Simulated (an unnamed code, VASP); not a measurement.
One calculation of TePb, two programs

```
CELL_PARAMETERS angstrom
0.00000 3.28500 3.28500
3.28500 0.00000 3.28500
3.28500 3.28500 0.00000
ATOMIC_POSITIONS crystal
Pb 0.00000 0.00000 0.00000
Te 0.50000 0.50000 0.50000
```

Alike in both runs: task single point; functional HSE06; k mesh 6 × 6 × 6; occupations fermi-dirac, width 0.02 eV; no spin polarisation.

|  | VASP | unnamed code |
| --- | --- | --- |
| version | VASP 6.6.1 | unnamed-code development build |
| potentials or method | VASP PAW PBE potentials, release 64 (Pb_d, Te), cutoff 520 eV | plane waves, all-electron PAW datasets generated for the crystal |

VASP gave:

```
gap on the k mesh at the Fermi level (eV) : 1.20
```

Q: Estimate the unnamed code's values.

A: gap on the k mesh at the Fermi level (eV): 1.24.

The unnamed code ran all-electron here, and VASP with PAW potentials.

Spin-orbit coupling is off throughout.

The command was `mpirun -np 4 vasp_std > vasp.out`.
